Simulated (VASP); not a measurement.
Write the native input for VASP 6.6.1 that does the following.

```yaml
Task: single point
Functional: PBE
Potentials_or_basis: VASP PAW PBE potentials, release 64 (Mn_pv, O)
Cutoff: 600 eV
k_mesh: 2 × 2 × 2
Occupations: fermi-dirac, width 0.05 eV
Spin: collinear spin, antiferromagnetic start
Starting_moments: "[5.0, -5.0, 0.0, 0.0] μB"
Hubbard_terms: Mn d U = 6.0 eV
Dipole_correction: no
Further_INCAR_settings: ALGO = Normal; EDIFF = 1e-06; NBANDS = 31
```

The structure of MnO lies in POSCAR:

```
MnO
1.0
    4.4450000000      2.2225000000      2.2225000000
    2.2225000000      4.4450000000      2.2225000000
    2.2225000000      2.2225000000      4.4450000000
Mn O
2 2
Direct
    0.0054724100      0.0053739300     -0.0053213800
    0.4950184600      0.5040259900      0.5028316400
    0.2520367600      0.2476976400      0.2512713300
    0.7512816200      0.7509744500      0.7459005900
```

The input as run:

INCAR

```
PREC     = Accurate       # precision mode
ENCUT    = 600            # plane-wave cutoff, eV
EDIFF    = 1E-6           # SCF threshold, eV
ISMEAR   = -1             # smearing method
SIGMA    = 0.05           # smearing width, eV
LREAL    = False          # projectors in reciprocal space
LASPH    = True           # aspherical terms in the spheres
NELM     = 200            # most SCF steps
ALGO     = Normal         # electronic algorithm
ISIF     = 2              # what is computed and relaxed
LWAVE    = False          # write WAVECAR
LCHARG   = True           # write CHGCAR
ISPIN    = 2              # spin polarisation
MAGMOM   = 5 -5 0 0       # initial moments
LORBIT   = 11             # projections on sites
LMAXMIX  = 4              # l up to which the mixer works
LDAU     = True           # DFT+U
LDAUTYPE = 2            
LDAUL    = 2 -1           # shell
LDAUU    = 6 0            # U, eV
LDAUJ    = 0 0          
LDAUPRINT= 1            
GGA      = PE             # functional
LELF     = True           # ELF
LVHAR    = True         
NBANDS   = 31             # bands
GGA_COMPAT= False
```

KPOINTS

```
regular mesh
0
Gamma
  2 2 2
```

Potentials or basis: VASP PAW PBE potentials, release 64 (Mn_pv, O).

The run is started by

```sh
$ cat potpaw_PBE.64/Mn_pv/POTCAR potpaw_PBE.64/O/POTCAR > POTCAR
$ mpirun -np 1 vasp_std > vasp.out
```

It gave:

| Property | Result |
| --- | --- |
| Pressure | 7.5 GPa |
| Largest force | 0.258 eV/Å |
| Band gap on the k mesh | 2.00 eV |
| Net moment | 0.00 μB per cell |
| Site moments | Mn +4.64, -4.64; O -0.00, +0.00 μB |
| Valence electrons inside the program's atomic spheres | Mn 11.36, 11.35; O 5.03, 5.04 |

Caveat: the k points lie up to 1.17 Å⁻¹ apart, too coarse for converged energies, forces and pressures.

Run time: 94 s on 1 thread of Intel Xeon 8481C, on a shared host, peak memory 0.4 GiB.
